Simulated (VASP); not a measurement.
# Ho2Sb2N (C222) in VASP: single point with PBE

Aim: the single point of Ho2Sb2N with PBE.

Everything below comes from runs of VASP 6.6.1. Logs are shortened: lines on timing, memory, paths and dates and some standing lists are left out, and cuts for length are marked.

## (1) The cell of the first run

Symmetry: C222, No. 21, orthorhombic system. The conventional cell has a = 5.853 Å, b = 5.910 Å, c = 7.638 Å, α = 90.00°, β = 90.00°, γ = 90.00°. Within 3.0 Å of Ho (site symmetry 2) lie 2 N at 2.30 Å. Within 3.8 Å of Sb (site symmetry 2) lie 4 Sb at 2.86 to 3.05 Å and 2 Ho at 3.19 Å. Within 3.0 Å of N (site symmetry 222) lie 4 Ho at 2.30 Å.

The cell was generated, and may not be a known phase.

## (2) Single point, PBE

INCAR

```
SYSTEM = Ho2Sb2N
PREC = Accurate ; ENCUT = 600
EDIFF = 1E-6 ; ISMEAR = 0
SIGMA = 0.2 ; LREAL = .False.
LASPH = .True. ; NELM = 200
ALGO = Normal ; ISIF = 2
LWAVE = .False. ; LCHARG = .True.
GGA = PE ; LELF = .True.
LVHAR = .True. ; NBANDS = 24
GGA_COMPAT = .False. ; LMAXMIX = 6
```

KPOINTS

```
Automatic mesh
0
Gamma
  4 4 3
  0 0 0
```

POSCAR

```
Ho2Sb2N
1.0
    2.9265320858     -2.9549114817      0.0000000000
    2.9265320858      2.9549114817      0.0000000000
    0.0000000000      0.0000000000      7.6376987149
Ho Sb N
2 2 1
Direct
    0.0000000000      0.5000000000      0.6288623690
    0.5000000000      0.0000000000      0.3711376310
    0.7581884196      0.2418115804      0.0000000000
    0.2418115804      0.7581884196      0.0000000000
    0.0000000000      0.0000000000      0.5000000000
```

Potentials or basis: VASP PAW PBE potentials, release 64 (Ho_3, Sb, N), 4f in core.

Started as:

```
cat potpaw_PBE.64/Ho_3/POTCAR potpaw_PBE.64/Sb/POTCAR potpaw_PBE.64/N/POTCAR > POTCAR
mpirun -np 1 vasp_std > vasp.out
```

OUTCAR:

```text
SYSTEM = Ho2Sb2N
   PREC = Accurate
   ENCUT = 600
   EDIFF = 1E-6
   ISMEAR = 0
   LREAL = .False.
   LASPH = .True.
   NELM = 200
   ISIF = 2
   GGA = PE

 ion  position               nearest neighbor table
   1  0.000  0.500  0.629-   5 2.30   5 2.30   3 3.19   4 3.19   2 3.53   2 3.53   2 3.55   2 3.55

   2  0.500  0.000  0.371-   5 2.30   5 2.30   3 3.19   4 3.19   1 3.53   1 3.53   1 3.55   1 3.55

   3  0.758  0.242  0.000-   4 2.86   4 2.93   4 2.93   4 3.05   2 3.19   1 3.19
   4  0.242  0.758  0.000-   3 2.86   3 2.93   3 2.93   3 3.05   1 3.19   2 3.19
   5  0.000  0.000  0.500-   1 2.30   2 2.30   1 2.30   2 2.30

  LATTYP: Found a base centered orthorhombic cell.
 ALAT       =     5.8530641716
 B/A-ratio  =     1.0096972782
 C/A-ratio  =     1.3049060272

  Lattice vectors:

 A1 = (   2.9265320858,  -2.9549114817,   0.0000000000)
 A2 = (   2.9265320858,   2.9549114817,   0.0000000000)
 A3 = (   0.0000000000,   0.0000000000,   7.6376987149)

Analysis of symmetry for initial positions (statically):
=====================================================================
 Subroutine PRICEL returns:
 Original cell was already a primitive cell.

 Routine SETGRP: Setting up the symmetry group for a
 base centered orthorhombic supercell.

 Subroutine GETGRP returns: Found  4 space group operations
 (whereof  4 operations were pure point group operations)
 out of a pool of  8 trial point group operations.

The static configuration has the point symmetry D_2 .

Analysis of symmetry for dynamics (positions and initial velocities):
=====================================================================
 Subroutine PRICEL returns:
 Original cell was already a primitive cell.

 Routine SETGRP: Setting up the symmetry group for a
 base centered orthorhombic supercell.

 Subroutine GETGRP returns: Found  4 space group operations
 (whereof  4 operations were pure point group operations)
 out of a pool of  8 trial point group operations.

The dynamic configuration has the point symmetry D_2 .

 Subroutine INISYM returns: Found  4 space group operations
 (whereof  4 operations are pure point group operations),
 and found     1 'primitive' translations

----------------------------------------------------------------------------------------

                                     Primitive cell

  volume of cell :     132.0962

  direct lattice vectors                    reciprocal lattice vectors
     2.926532086 -2.954911482  0.000000000     0.170850681 -0.169209806  0.000000000
     2.926532086  2.954911482  0.000000000     0.170850681  0.169209806  0.000000000
     0.000000000  0.000000000  7.637698715     0.000000000  0.000000000  0.130929490

  length of vectors
     4.158857044  4.158857044  7.637698715     0.240461876  0.240461876  0.130929490

  position of ions in fractional coordinates (direct lattice)
     0.000000000  0.500000000  0.628862369
     0.500000000  0.000000000  0.371137631
     0.758188420  0.241811580  0.000000000
     0.241811580  0.758188420  0.000000000
     0.000000000  0.000000000  0.500000000

  ion indices of the primitive-cell ions
   primitive index   ion index
                 1           1
                 2           2
                 3           3
                 4           4
                 5           5

----------------------------------------------------------------------------------------

 KPOINTS: Automatic mesh

Automatic generation of k-mesh.
 Grid dimensions read from file:
 generate k-points for:    4    4    3

 Generating k-lattice:

  Cartesian coordinates                     Fractional coordinates (reciprocal lattice)
     0.042712670 -0.042302452  0.000000000     0.250000000  0.000000000  0.000000000
     0.042712670  0.042302452  0.000000000     0.000000000  0.250000000  0.000000000
     0.000000000  0.000000000  0.043643163     0.000000000  0.000000000  0.333333333

  Length of vectors
     0.060115469  0.060115469  0.043643163

  Shift w.r.t. Gamma in fractional coordinates (k-lattice)
     0.000000000  0.000000000  0.000000000

 Subroutine IBZKPT returns following result:
 ===========================================

 Found     14 irreducible k-points:

 Following reciprocal coordinates:
            Coordinates               Weight
  0.000000  0.000000  0.000000      1.000000
  0.250000  0.000000  0.000000      4.000000
  0.500000  0.000000  0.000000      2.000000
  0.250000  0.250000  0.000000      2.000000
  0.500000  0.250000  0.000000      4.000000
 -0.250000  0.250000  0.000000      2.000000
  0.500000  0.500000  0.000000      1.000000
  0.000000  0.000000  0.333333      2.000000
  0.250000  0.000000  0.333333      8.000000
  0.500000  0.000000  0.333333      4.000000
  0.250000  0.250000  0.333333      4.000000
  0.500000  0.250000  0.333333      8.000000
 -0.250000  0.250000  0.333333      4.000000
  0.500000  0.500000  0.333333      2.000000
   k-points           NKPTS =     14   k-points in BZ     NKDIM =     14   number of bands    NBANDS=     24
   number of dos      NEDOS =    301   number of ions     NIONS =      5
   total plane-waves  NPLWV =  82944
   dimension x,y,z NGX =    36 NGY =   36 NGZ =   64
   dimension x,y,z NGXF=    72 NGYF=   72 NGZF=  128
   ions per type =               2   2   1
   NGX,Y,Z   is equivalent  to a cutoff of  14.39, 14.39, 13.93 a.u.
   NGXF,Y,Z  is equivalent  to a cutoff of  28.78, 28.78, 27.86 a.u.
 SYSTEM =  Ho2Sb2N
   PREC   = accura    normal or accurate (medium, high low for compatibility)
   ISTART =      0    job   : 0-new  1-cont  2-samecut
   ICHARG =      2    charge: 1-file 2-atom 10-const
   ISPIN  =      1    spin polarized calculation?
   LNONCOLLINEAR =      F non collinear calculations
   LSORBIT =      F    spin-orbit coupling
   LASPH  =      T    aspherical Exc in radial PAW
   ENCUT  =  600.0 eV  44.10 Ry    6.64 a.u.   8.31  8.31 15.25*2*pi/ulx,y,z
   NELM   =    200;   NELMIN=  2; NELMDL= -5     # of ELM steps
   EDIFF  = 0.1E-05   stopping-criterion for ELM
   LREAL  =      F    real-space projection
   EDIFFG = 0.1E-04   stopping-criterion for IOM
   NSW    =      0    number of steps for IOM
   IBRION =     -1    ionic relax: 0-MD 1-quasi-New 2-CG
   NFREE  =      0    steps in history (QN), initial steepest desc. (CG)
   ISIF   =      2    stress and relaxation
   ISYM   =      2    0-nonsym 1-usesym 2-fastsym
   POTIM  = 0.5000    time-step for ionic-motion
   TEBEG  =    0.0;   TEEND  =   0.0 temperature during run
   PSTRESS=    0.0 pullay stress
   NELECT =      33.0000    total number of electrons
   NUPDOWN=      -1.0000    fix difference up-down
   EMIN   =  10.00;   EMAX   =-10.00  energy-range for DOS
   EFERMI =   0.00;   METHOD = LEGACY
   ISMEAR =     0;   SIGMA  =   0.20  broadening in eV -4-tet -1-fermi 0-gaus
   EFERMI_NEDOS =   21; number of points for ismear=-14 and -15
   IALGO  =     38    algorithm
   IMIX   =      4    mixing-type and parameters
     AMIX     =   0.40;   BMIX     =  1.00
     AMIX_MAG =   1.60;   BMIX_MAG =  1.00
  volume/ion in A,a.u.               =      26.42       178.29
  Fermi-wavevector in a.u.,A,eV,Ry     =   1.031057  1.948415 14.464064  1.063079
  Thomas-Fermi vector in A             =   2.165186
   LORBIT       =      0    0 simple, 1 ext, 2 COOP (PROOUT), +10 PAW based schemes
   GGA     = PE    functional components
   LHFCALC =     F    Hartree Fock is set to
   AEXX    =    0.0000 exact exchange contribution
   IVDW    =     0    specifies the selected vdW correction
   LEPSILON=     F    determine dielectric tensor
   LRPA    =     F    only Hartree local field effects (RPA)
 non-spin polarized calculation
 Gauss-broadening in eV      SIGMA  =   0.20
  energy-cutoff  :      600.00
  volume of cell :      132.10
 maximum number of plane-waves:      4439
 NGX is ok and might be reduce to    36
   NGX = 17   NGY = 17   NGZ = 31

 number of electron      33.0000000 magnetization

 Free energy of the ion-electron system (eV)
  ---------------------------------------------------
  ext. energy  EPLUGINS =         0.00000000
  ---------------------------------------------------
  free energy    TOTEN  =       -28.95488909 eV

  energy without entropy =      -28.90983828  energy(sigma->0) =      -28.93236369

 E-fermi :   4.6474     XC(G=0):  -9.5942

 val. band max:        4.6371966472   @ k =   0.2500   0.2500   0.0000
 cond. band min:       4.7351048277   @ k =   0.5000   0.2500   0.3333
 fundamental gap:      0.0979081806
 Fermi energy:         4.6473541403

 k-point     1 :       0.0000    0.0000    0.0000
  band No.  band energies     occupation
      1     -19.3760      2.00000
      2     -19.2945      2.00000
      3     -19.2716      2.00000
      4     -19.1644      2.00000
      5     -18.9856      2.00000
      6     -18.9484      2.00000
[... 16 lines left out ...]
     23       8.6315      0.00000
     24       9.5452      0.00000

 k-point     2 :       0.2500    0.0000    0.0000
  band No.  band energies     occupation
      1     -19.3860      2.00000
      2     -19.3428      2.00000
      3     -19.2625      2.00000
      4     -19.1552      2.00000
      5     -19.0102      2.00000
      6     -18.9744      2.00000
[... 16 lines left out ...]
     23       8.3865      0.00000
     24       9.0298      0.00000

 k-point     3 :       0.5000    0.0000    0.0000
  band No.  band energies     occupation
      1     -19.4033      2.00000
      2     -19.3922      2.00000
      3     -19.2418      2.00000
      4     -19.1585      2.00000
      5     -19.0276      2.00000
      6     -18.9960      2.00000
[... 16 lines left out ...]
     23       8.5410      0.00000
     24       8.5776      0.00000

 k-point     4 :       0.2500    0.2500    0.0000
  band No.  band energies     occupation
      1     -19.3858      2.00000
      2     -19.3554      2.00000
      3     -19.2870      2.00000
      4     -19.1545      2.00000
      5     -19.0958      2.00000
      6     -18.9412      2.00000
[... 16 lines left out ...]
     23       8.2934      0.00000
     24       8.7220      0.00000

 k-point     5 :       0.5000    0.2500    0.0000
  band No.  band energies     occupation
      1     -19.4110      2.00000
      2     -19.3758      2.00000
      3     -19.2605      2.00000
      4     -19.1728      2.00000
      5     -19.1590      2.00000
      6     -18.9270      2.00000
[... 16 lines left out ...]
     23       8.2214      0.00000
     24       8.9580      0.00000

 k-point     6 :      -0.2500    0.2500    0.0000
  band No.  band energies     occupation
      1     -19.3980      2.00000
      2     -19.3225      2.00000
      3     -19.2963      2.00000
      4     -19.1494      2.00000
      5     -19.1261      2.00000
      6     -18.9273      2.00000
[... 16 lines left out ...]
     23       8.3687      0.00000
     24       8.9029      0.00000
[... 109 lines left out ...]
 k-point    11 :       0.2500    0.2500    0.3333
  band No.  band energies     occupation
      1     -19.3856      2.00000
      2     -19.3552      2.00000
      3     -19.2876      2.00000
      4     -19.1548      2.00000
      5     -19.0954      2.00000
      6     -18.9413      2.00000
[... 16 lines left out ...]
     23       8.3259      0.00000
     24       8.6654      0.00000

 k-point    12 :       0.5000    0.2500    0.3333
  band No.  band energies     occupation
      1     -19.4112      2.00000
      2     -19.3759      2.00000
      3     -19.2606      2.00000
      4     -19.1728      2.00000
      5     -19.1588      2.00000
      6     -18.9270      2.00000
[... 16 lines left out ...]
     23       8.4656      0.00000
     24       8.9372      0.00000

 k-point    13 :      -0.2500    0.2500    0.3333
  band No.  band energies     occupation
      1     -19.3982      2.00000
      2     -19.3225      2.00000
      3     -19.2968      2.00000
      4     -19.1494      2.00000
      5     -19.1258      2.00000
      6     -18.9272      2.00000
[... 16 lines left out ...]
     23       8.4252      0.00000
     24       9.0660      0.00000

 k-point    14 :       0.5000    0.5000    0.3333
  band No.  band energies     occupation
      1     -19.4310      2.00000
      2     -19.3730      2.00000
      3     -19.2476      2.00000
      4     -19.2415      2.00000
      5     -19.1843      2.00000
      6     -18.9135      2.00000
[... 16 lines left out ...]
     23       8.1522      0.00000
     24       9.0696      0.00000

------------------------ aborting loop because EDIFF is reached ----------------------------------------

  FORCE on cell =-STRESS in cart. coord.  units (eV):
  Direction    XX          YY          ZZ          XY          YZ          ZX
  --------------------------------------------------------------------------------------
  -------------------------------------------------------------------------------------
  Total        0.4022167      0.1922695      0.2207097      0.0000000      0.0000000      0.0000000
  in kB        4.8784339      2.3320110      2.6769594      0.0000000      0.0000000      0.0000000
  external PRESSURE =       3.2958014 kB  Pullay stress =       0.0000000 kB

 VOLUME and BASIS-vectors are now :
 -----------------------------------------------------------------------------
  energy-cutoff  :      600.00
  volume of cell :      132.10
      direct lattice vectors                 reciprocal lattice vectors
     2.926532086 -2.954911482  0.000000000     0.170850681 -0.169209806  0.000000000
     2.926532086  2.954911482  0.000000000     0.170850681  0.169209806  0.000000000
     0.000000000  0.000000000  7.637698715     0.000000000  0.000000000  0.130929490

 POSITION                                       TOTAL-FORCE (eV/Angst)
 -----------------------------------------------------------------------------------
      1.46327      1.47746      4.80306         0.000000      0.000000      0.054369
      1.46327     -1.47746      2.83464         0.000000      0.000000     -0.054369
      2.92653     -1.52585      0.00000        -0.000000     -0.007162      0.000000
      2.92653      1.52585      0.00000        -0.000000      0.007162      0.000000
      0.00000      0.00000      3.81885        -0.000000      0.000000      0.000000
 -----------------------------------------------------------------------------------
    total drift:                               -0.000000      0.000000     -0.000000

  FREE ENERGIE OF THE ION-ELECTRON SYSTEM (eV)
  ---------------------------------------------------
  free  energy   TOTEN  =       -28.9548890939 eV

  energy  without entropy=      -28.9098382787  energy(sigma->0) =      -28.93236369
```

It took 55 s on 1 thread of Intel Xeon Platinum 8488C (Sapphire Rapids), shared host; peak memory 0.29 GiB.

What came out:

| Property | Result |
| --- | --- |
| Free energy | -28.9549 eV |
| Pressure | 0.3 GPa |
| Largest force | 0.054 eV/Å |
| Band gap on the k mesh | zero (an odd number of electrons rules out a gap without spin polarisation) |

Forces in eV/Å, atoms in the order of the input:
```
Ho   0.000  0.000  0.054
Ho   0.000  0.000 -0.054
Sb   0.000 -0.007  0.000
Sb   0.000  0.007  0.000
N    0.000  0.000  0.000
```

Caveat: the k points lie up to 0.38 Å⁻¹ apart, too coarse for converged energies and pressures of a metal; spin-orbit coupling is left out, which moves the levels of the heavy elements; the 4f electrons are frozen in the core, so they carry no moment and show no levels; the run has no spin polarisation.

The gap in the log of VASP goes by the Fermi energy; the results here count the filled bands.